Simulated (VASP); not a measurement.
# SiCl5 (I4/m) in VASP: single point with PBE

Aim: the single point of SiCl5 with PBE.

All numbers are computed with VASP 6.6.1; they aren't measurements. Logs are shortened: lines on timing, memory, paths and dates and some standing lists are left out, and cuts for length are marked.

**1. The cell of the first run**

It takes space group I4/m (No. 87, tetragonal). Conventional cell: a = 8.930 Å, b = 8.930 Å, c = 4.895 Å, α = 90.00°, β = 90.00°, γ = 90.00°. Si (site symmetry 4/m) has 6 Cl at 2.14 to 2.45 Å within 2.8 Å. Cl (site symmetry m) has 1 Si at 2.14 Å within 2.8 Å. Within 3.3 Å of Cl (site symmetry 4/m) lie 2 Si at 2.45 Å and 8 Cl at 3.25 Å.

**2. Single point, PBE**

INCAR

```
PREC = Accurate
ENCUT = 500
EDIFF = 1E-6
ISMEAR = 0
SIGMA = 0.2
LREAL = F
LASPH = T
NELM = 120
ALGO = Normal
ISIF = 2
LWAVE = F
LCHARG = F
GGA = PE
NBANDS = 28
GGA_COMPAT = F
```

KPOINTS

```
regular mesh
0
Gamma
  4 4 4
```

POSCAR

```
SiCl5
1.0
   -4.4649386726      4.4649386726      2.4473587334
    4.4649386726     -4.4649386726      2.4473587334
    4.4649386726      4.4649386726     -2.4473587334
Si Cl
1 5
Direct
    0.0000000000      0.0000000000      0.0000000000
    0.0699826648      0.7710903990      0.8410730638
    0.2289096010      0.0699826648      0.2988922657
    0.7710903990      0.9300173352      0.7011077343
    0.9300173352      0.2289096010      0.1589269362
    0.5000000000      0.5000000000      0.0000000000
```

Potentials or basis: VASP PAW PBE potentials, release 64 (Si, Cl).

Started as:

```
$ cat potpaw_PBE.64/Si/POTCAR potpaw_PBE.64/Cl/POTCAR > POTCAR
$ mpirun -np 1 vasp_std > vasp.out
```

OUTCAR:

```text
PREC = Accurate
   ENCUT = 500
   EDIFF = 1E-6
   ISMEAR = 0
   LREAL = F
   LASPH = T
   NELM = 120
   ISIF = 2
   GGA = PE

 ion  position               nearest neighbor table
   1  0.000  0.000  0.000-   3 2.14   4 2.14   2 2.14   5 2.14   6 2.45   6 2.45
   2  0.070  0.771  0.841-   1 2.14
   3  0.229  0.070  0.299-   1 2.14
   4  0.771  0.930  0.701-   1 2.14
   5  0.930  0.229  0.159-   1 2.14
   6  0.500  0.500  0.000-   1 2.45   1 2.45

  LATTYP: Found a body centered tetragonal cell.
 ALAT       =     8.9298773452
 C/A-ratio  =     0.5481281856

  Lattice vectors:

 A1 = (  -4.4649386726,   4.4649386726,   2.4473587334)
 A2 = (   4.4649386726,  -4.4649386726,   2.4473587334)
 A3 = (   4.4649386726,   4.4649386726,  -2.4473587334)

Analysis of symmetry for initial positions (statically):
=====================================================================
 Subroutine PRICEL returns:
 Original cell was already a primitive cell.

 Routine SETGRP: Setting up the symmetry group for a
 body centered tetragonal supercell.

 Subroutine GETGRP returns: Found  8 space group operations
 (whereof  8 operations were pure point group operations)
 out of a pool of 16 trial point group operations.

The static configuration has the point symmetry C_4h.

Analysis of symmetry for dynamics (positions and initial velocities):
=====================================================================
 Subroutine PRICEL returns:
 Original cell was already a primitive cell.

 Routine SETGRP: Setting up the symmetry group for a
 body centered tetragonal supercell.

 Subroutine GETGRP returns: Found  8 space group operations
 (whereof  8 operations were pure point group operations)
 out of a pool of 16 trial point group operations.

The dynamic configuration has the point symmetry C_4h.

 Subroutine INISYM returns: Found  8 space group operations
 (whereof  8 operations are pure point group operations),
 and found     1 'primitive' translations

----------------------------------------------------------------------------------------

                                     Primitive cell

  volume of cell :     195.1590

  direct lattice vectors                    reciprocal lattice vectors
    -4.464938673  4.464938673  2.447358733     0.000000000  0.111983621  0.204301884
     4.464938673 -4.464938673  2.447358733     0.111983621  0.000000000  0.204301884
     4.464938673  4.464938673 -2.447358733     0.111983621  0.111983621  0.000000000

  length of vectors
     6.772069069  6.772069069  6.772069069     0.232979808  0.232979808  0.158368756

  position of ions in fractional coordinates (direct lattice)
     0.000000000  0.000000000  0.000000000
     0.069982665  0.771090399  0.841073064
     0.228909601  0.069982665  0.298892266
     0.771090399  0.930017335  0.701107734
     0.930017335  0.228909601  0.158926936
     0.500000000  0.500000000  0.000000000

  ion indices of the primitive-cell ions
   primitive index   ion index
                 1           1
                 2           2
                 3           3
                 4           4
                 5           5
                 6           6

----------------------------------------------------------------------------------------

 KPOINTS: regular mesh

Automatic generation of k-mesh.
 Grid dimensions read from file:
 generate k-points for:    4    4    4

 Generating k-lattice:

  Cartesian coordinates                     Fractional coordinates (reciprocal lattice)
     0.000000000  0.027995905  0.051075471     0.250000000 -0.000000000  0.000000000
     0.027995905  0.000000000  0.051075471    -0.000000000  0.250000000  0.000000000
     0.027995905  0.027995905  0.000000000     0.000000000  0.000000000  0.250000000

  Length of vectors
     0.058244952  0.058244952  0.039592189

  Shift w.r.t. Gamma in fractional coordinates (k-lattice)
     0.000000000  0.000000000  0.000000000

 Subroutine IBZKPT returns following result:
 ===========================================

 Found     14 irreducible k-points:

 Following reciprocal coordinates:
            Coordinates               Weight
  0.000000  0.000000  0.000000      1.000000
  0.250000 -0.000000  0.000000      8.000000
  0.500000 -0.000000  0.000000      4.000000
  0.250000  0.250000  0.000000      8.000000
  0.500000  0.250000  0.000000      8.000000
 -0.250000  0.500000  0.000000      8.000000
 -0.250000  0.250000  0.000000      4.000000
  0.500000  0.500000  0.000000      2.000000
  0.250000  0.250000  0.250000      2.000000
 -0.250000  0.250000  0.250000      4.000000
  0.500000  0.500000  0.250000      4.000000
 -0.250000  0.500000  0.250000      8.000000
 -0.250000 -0.250000  0.250000      2.000000
  0.500000  0.500000  0.500000      1.000000
   k-points           NKPTS =     14   k-points in BZ     NKDIM =     14   number of bands    NBANDS=     28
   number of dos      NEDOS =    301   number of ions     NIONS =      6
   total plane-waves  NPLWV = 125000
   dimension x,y,z NGX =    50 NGY =   50 NGZ =   50
   dimension x,y,z NGXF=   100 NGYF=  100 NGZF=  100
   ions per type =               1   5
   NGX,Y,Z   is equivalent  to a cutoff of  12.27, 12.27, 12.27 a.u.
   NGXF,Y,Z  is equivalent  to a cutoff of  24.55, 24.55, 24.55 a.u.
 SYSTEM =  unknown system
   PREC   = accura    normal or accurate (medium, high low for compatibility)
   ISTART =      0    job   : 0-new  1-cont  2-samecut
   ICHARG =      2    charge: 1-file 2-atom 10-const
   ISPIN  =      1    spin polarized calculation?
   LNONCOLLINEAR =      F non collinear calculations
   LSORBIT =      F    spin-orbit coupling
   LASPH  =      T    aspherical Exc in radial PAW
   ENCUT  =  500.0 eV  36.75 Ry    6.06 a.u.  12.35 12.35 12.35*2*pi/ulx,y,z
   NELM   =    120;   NELMIN=  2; NELMDL= -5     # of ELM steps
   EDIFF  = 0.1E-05   stopping-criterion for ELM
   LREAL  =      F    real-space projection
   EDIFFG = 0.1E-04   stopping-criterion for IOM
   NSW    =      0    number of steps for IOM
   IBRION =     -1    ionic relax: 0-MD 1-quasi-New 2-CG
   NFREE  =      0    steps in history (QN), initial steepest desc. (CG)
   ISIF   =      2    stress and relaxation
   ISYM   =      2    0-nonsym 1-usesym 2-fastsym
   POTIM  = 0.5000    time-step for ionic-motion
   TEBEG  =    0.0;   TEEND  =   0.0 temperature during run
   PSTRESS=    0.0 pullay stress
   NELECT =      39.0000    total number of electrons
   NUPDOWN=      -1.0000    fix difference up-down
   EMIN   =  10.00;   EMAX   =-10.00  energy-range for DOS
   EFERMI =   0.00;   METHOD = LEGACY
   ISMEAR =     0;   SIGMA  =   0.20  broadening in eV -4-tet -1-fermi 0-gaus
   EFERMI_NEDOS =   21; number of points for ismear=-14 and -15
   IALGO  =     38    algorithm
   IMIX   =      4    mixing-type and parameters
     AMIX     =   0.40;   BMIX     =  1.00
     AMIX_MAG =   1.60;   BMIX_MAG =  1.00
  volume/ion in A,a.u.               =      32.53       219.50
  Fermi-wavevector in a.u.,A,eV,Ry     =   0.957121  1.808696 12.464032  0.916081
  Thomas-Fermi vector in A             =   2.086110
   LORBIT       =      0    0 simple, 1 ext, 2 COOP (PROOUT), +10 PAW based schemes
   GGA     = PE    functional components
   LHFCALC =     F    Hartree Fock is set to
   AEXX    =    0.0000 exact exchange contribution
   IVDW    =     0    specifies the selected vdW correction
   LEPSILON=     F    determine dielectric tensor
   LRPA    =     F    only Hartree local field effects (RPA)
 non-spin polarized calculation
 Gauss-broadening in eV      SIGMA  =   0.20
  energy-cutoff  :      500.00
  volume of cell :      195.16
 maximum number of plane-waves:      4992
 NGX is ok and might be reduce to    50

 number of electron      39.0000006 magnetization

 Free energy of the ion-electron system (eV)
  ---------------------------------------------------
  ext. energy  EPLUGINS =         0.00000000
  ---------------------------------------------------
  free energy    TOTEN  =       -18.48630877 eV

  energy without entropy =      -18.33148053  energy(sigma->0) =      -18.40889465

 E-fermi :  -1.5238     XC(G=0):  -6.9916

 val. band max:       -1.5371062909   @ k =   0.5000   0.5000   0.2500
 cond. band min:      -1.5092083928   @ k =   0.5000   0.5000   0.5000
 fundamental gap:      0.0278978980
 Fermi energy:        -1.5238273169

 k-point     1 :       0.0000    0.0000    0.0000
  band No.  band energies     occupation
      1     -16.7563      2.00000
      2     -15.3881      2.00000
      3     -15.3881      2.00000
      4     -14.8211      2.00000
      5     -14.7586      2.00000
      6      -7.8831      2.00000
[... 20 lines left out ...]
     27       7.4923      0.00000
     28       7.5581      0.00000

 k-point     2 :       0.2500   -0.0000    0.0000
  band No.  band energies     occupation
      1     -16.6068      2.00000
      2     -15.3951      2.00000
      3     -15.3943      2.00000
      4     -15.0096      2.00000
      5     -14.7556      2.00000
      6      -8.4600      2.00000
[... 20 lines left out ...]
     27       7.5801      0.00000
     28       7.9797      0.00000

 k-point     3 :       0.5000   -0.0000    0.0000
  band No.  band energies     occupation
      1     -16.4084      2.00000
      2     -15.4029      2.00000
      3     -15.4005      2.00000
      4     -15.2491      2.00000
      5     -14.7531      2.00000
      6      -8.7393      2.00000
[... 20 lines left out ...]
     27       7.7500      0.00000
     28       8.1443      0.00000

 k-point     4 :       0.2500    0.2500    0.0000
  band No.  band energies     occupation
      1     -16.4084      2.00000
      2     -15.4017      2.00000
      3     -15.4015      2.00000
      4     -15.2494      2.00000
      5     -14.7530      2.00000
      6      -8.7392      2.00000
[... 268 lines left out ...]
     27       7.6389      0.00000
     28       7.8020      0.00000

 k-point    13 :      -0.2500   -0.2500    0.2500
  band No.  band energies     occupation
      1     -16.4091      2.00000
      2     -15.4004      2.00000
      3     -15.4004      2.00000
      4     -15.2496      2.00000
      5     -14.7544      2.00000
      6      -8.7441      2.00000
[... 20 lines left out ...]
     27       7.3019      0.00000
     28       8.3401      0.00000

 k-point    14 :       0.5000    0.5000    0.5000
  band No.  band energies     occupation
      1     -16.7006      2.00000
      2     -15.4384      2.00000
      3     -15.4384      2.00000
      4     -14.8093      2.00000
      5     -14.7646      2.00000
      6      -7.7177      2.00000
[... 20 lines left out ...]
     27       7.3081      0.00000
     28       7.3081      0.00000

------------------------ aborting loop because EDIFF is reached ----------------------------------------

  FORCE on cell =-STRESS in cart. coord.  units (eV):
  Direction    XX          YY          ZZ          XY          YZ          ZX
  --------------------------------------------------------------------------------------
  -------------------------------------------------------------------------------------
  Total       -0.1441642     -0.1441642     -0.0457500      0.0000000      0.0000000      0.0000000
  in kB       -1.1835301     -1.1835301     -0.3755895      0.0000000      0.0000000      0.0000000
  external PRESSURE =      -0.9142166 kB  Pullay stress =       0.0000000 kB

 VOLUME and BASIS-vectors are now :
 -----------------------------------------------------------------------------
  energy-cutoff  :      500.00
  volume of cell :      195.16
      direct lattice vectors                 reciprocal lattice vectors
    -4.464938673  4.464938673  2.447358733     0.000000000  0.111983621  0.204301884
     4.464938673 -4.464938673  2.447358733     0.111983621  0.000000000  0.204301884
     4.464938673  4.464938673 -2.447358733     0.111983621  0.111983621  0.000000000

 POSITION                                       TOTAL-FORCE (eV/Angst)
 -----------------------------------------------------------------------------------
      0.00000      0.00000      0.00000         0.000000      0.000000      0.000000
      6.88574      0.62494      0.00000         0.036557     -0.013790     -0.000000
      0.62494      2.04413      0.00000        -0.013790     -0.036557     -0.000000
      3.84000      2.42080      2.44736         0.013790      0.036557      0.000000
     -2.42080      3.84000      2.44736        -0.036557      0.013790      0.000000
      0.00000      0.00000      2.44736        -0.000000      0.000000      0.000000
 -----------------------------------------------------------------------------------
    total drift:                               -0.000000      0.000000     -0.000000

  FREE ENERGIE OF THE ION-ELECTRON SYSTEM (eV)
  ---------------------------------------------------
  free  energy   TOTEN  =       -18.4863087660 eV

  energy  without entropy=      -18.3314805340  energy(sigma->0) =      -18.40889465
```

Wall time 2.2 min (1 thread of Intel Xeon (Emerald Rapids), shared host); peak memory 0.35 GiB.

Results:

| Item | Value |
| --- | --- |
| Free energy | -18.4863 eV |
| Pressure | -0.1 GPa |
| Largest force | 0.039 eV/Å |
| Band gap on the k mesh | zero (an odd number of electrons rules out a gap without spin polarisation) |

Forces in eV/Å, atoms in the order of the input:
```
Si   0.000  0.000  0.000
Cl   0.037 -0.014  0.000
Cl  -0.014 -0.037  0.000
Cl   0.014  0.037  0.000
Cl  -0.037  0.014  0.000
Cl   0.000  0.000  0.000
```

Stress tensor (GPa, compression positive):
```
-0.12  0.00  0.00
 0.00 -0.12  0.00
 0.00  0.00 -0.04
```

Caveat: the k points lie up to 0.37 Å⁻¹ apart, too coarse for converged energies and pressures of a metal; an odd number of electrons without spin polarisation forces a metal; a magnetic or distorted state may lie lower.

The gap in the log of VASP goes by the Fermi energy; the results here count the filled bands.